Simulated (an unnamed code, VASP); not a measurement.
SnO in VASP and in the unnamed code

INCAR

```
PREC     = Accurate       # precision mode
ENCUT    = 1340           # plane-wave cutoff, eV
EDIFF    = 1E-6           # SCF threshold, eV
ISMEAR   = 0              # smearing method
SIGMA    = 0.15           # smearing width, eV
LREAL    = F              # projectors in reciprocal space
LASPH    = T              # aspherical terms in the spheres
NELM     = 120            # most SCF steps
ALGO     = Normal         # electronic algorithm
ISIF     = 2              # what is computed and relaxed
LWAVE    = F              # write WAVECAR
LCHARG   = F              # write CHGCAR
NBANDS   = 28             # bands
GGA_COMPAT= F
```

File KPOINTS:

```
regular mesh
0
Gamma
  10 10 8
```

Contents of POSCAR:

```
SnO
1.0
    4.0306000000      0.0000000000      0.0000000000
    0.0000000000      4.0306000000      0.0000000000
    0.0000000000      0.0000000000      4.0967000000
Sn O
2 2
Direct
    0.0000000000      0.5000000000      0.2457459271
    0.5000000000      0.0000000000      0.7542540729
    0.0000000000      0.0000000000      0.0000000000
    0.5000000000      0.5000000000      0.0000000000
```

Input for the unnamed code:

```yaml
crystal:
  lattice:
    - [4.0306, 0.0, 0.0]
    - [0.0, 4.0306, 0.0]
    - [0.0, 0.0, 4.0967]
  atoms:
    - { symbol: Sn, position: [0.0, 0.5, 0.2457459271] }
    - { symbol: Sn, position: [0.5, 0.0, 0.7542540729] }
    - { symbol: O, position: [0.0, 0.0, 0.0] }
    - { symbol: O, position: [0.5, 0.5, 0.0] }
basis:
  ecutwfc: 520.0
kpoints:
  mp_grid: { grid: [10, 10, 8] }
hamiltonian:
  xc: lda
scf:
  occupations: { method: gaussian, width: 0.15 }
output:
  forces: true
  stress: true
  eigenvalues: true
```

Alike in both runs: task single point; functional LDA; k mesh 10 × 10 × 8; occupations gaussian, width 0.15 eV; no spin polarisation.

```csv
,VASP,unnamed code
version,VASP 6.6.1,unnamed code
potentials or method,"VASP PAW LDA potentials, release 64 (Sn_d, O_h)","scalar-relativistic, plane waves, PAW"
plane-wave cutoff (eV),1340,520
valence electrons in the cell,40,40
```

|  | VASP | unnamed code | unnamed code less VASP |
| --- | --- | --- | --- |
| gap on the k mesh at the Fermi level (eV) | 0.66 | 0.68 | +0.022 |
| least direct gap on the mesh (eV) | 1.27 | 1.32 | +0.045 |
| pressure (GPa) | -3.7 | -4.0 | -0.31 |
| traceless stress, the component that is largest in VASP (GPa) | 7.53 | 7.62 | +0.089 |
| rms of the force components (eV/Å) | 0.131 | 0.098 | -0.0332 |

LDA's correlation is that of Perdew and Zunger in VASP and of Perdew and Wang (1992) in the unnamed code. Atom by atom the forces differ by 0.033 eV/Å (rms over components).

Time and hardware:

|  | VASP | unnamed code |
| --- | --- | --- |
| wall time | not given | 5.2 s |
| run on | 1 core | 1 thread |
| processor | Intel Xeon 6975P-C (Granite Rapids) | Intel Xeon 6975P-C (Granite Rapids) |
| launch command | `mpirun -np 1 vasp_std > vasp.out` | `dft run input.yaml --threads 1 --pin off --max-ram 2048MiB --backend cpu --events-out ev --progress --plain --runs-dir out` |

Each time is that of a single run on a shared host, so it is rough. A time includes anything else that the run computed. The unnamed code was a development build. These times show the scale of the cost.
